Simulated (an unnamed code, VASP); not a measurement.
Two plane-wave programs on Li3HS

File POSCAR:

```
Li3HS
1.0
    3.8300045767      0.0000000000      0.0000000000
    0.0000000000      3.8300045767      0.0000000000
    0.0000000000      0.0000000000      3.8300045767
S H Li
1 1 3
Direct
    0.5000000000      0.5000000000      0.5000000000
    0.0000000000      0.0000000000      0.0000000000
    0.5000000000      0.0000000000      0.0000000000
    0.0000000000      0.5000000000      0.0000000000
    0.0000000000      0.0000000000      0.5000000000
```

INCAR.step1

```
ALGO = Normal
EDIFF = 1E-5
ENCUT = 830
GGA = PE
GGA_COMPAT = F
ISMEAR = 0
LASPH = T
LCHARG = F
LREAL = F
LWAVE = T
NBANDS = 16
NELM = 120
PREC = Accurate
SIGMA = 0.01
```

INCAR.step2

```
ALGO = Normal
EDIFF = 1E-6
ENCUT = 830
GGA_COMPAT = F
ISIF = 2
ISMEAR = 0
ISTART = 1
LASPH = T
LCHARG = T
LELF = T
LMIXTAU = T
LREAL = F
LVHAR = T
LWAVE = F
METAGGA = R2SCAN
NBANDS = 16
NELM = 120
PREC = Accurate
SIGMA = 0.01
```

KPOINTS

```
k-points
0
Gamma
  6 6 6
```

Input for the unnamed code:

```yaml
crystal:
  lattice:
    - [3.8300045767, 0.0, 0.0]
    - [0.0, 3.8300045767, 0.0]
    - [0.0, 0.0, 3.8300045767]
  atoms:
    - { symbol: S, position: [0.5, 0.5, 0.5] }
    - { symbol: H, position: [0.0, 0.0, 0.0] }
    - { symbol: Li, position: [0.5, 0.0, 0.0] }
    - { symbol: Li, position: [0.0, 0.5, 0.0] }
    - { symbol: Li, position: [0.0, 0.0, 0.5] }
kpoints:
  mp_grid: { grid: [6, 6, 6] }
hamiltonian:
  xc: r2scan
scf:
  occupations: { method: fixed }
  n_extra_bands: 5
output:
  forces: true
  stress: true
  eigenvalues: true
```

Alike in both runs: task single point; functional r2SCAN; k mesh 6 × 6 × 6; no spin polarisation.

|  | VASP | unnamed code |
| --- | --- | --- |
| version | VASP 6.6.1 | unnamed code |
| potentials or method | VASP PAW PBE potentials, release 64 (S, H, Li_sv) | plane waves, PAW |
| plane-wave cutoff (eV) | 830 | 500 |
| occupations | gaussian, width 0.01 eV | fixed |
| valence electrons in the cell | 16 | 16 |

```tsv
	VASP	unnamed code	unnamed code less VASP
gap on the k mesh at the Fermi level (eV)	4.88	4.78	-0.099
pressure (GPa)	-1.7	-1.3	+0.42
```

VASP's potentials were made for PBE, not for r2SCAN.

Run times:

- unnamed code: 3.1 s of wall time on 2 threads of an Arm Neoverse N1, started by `dft run input.yaml --threads 2 --pin off --max-ram 3686MiB --backend cpu --events-out ev --progress --plain --runs-dir out`.

Each run was timed once on a host shared with other jobs, which can slow it. A time includes anything else that the run computed. The unnamed code was a development build. These times show the scale of the cost.
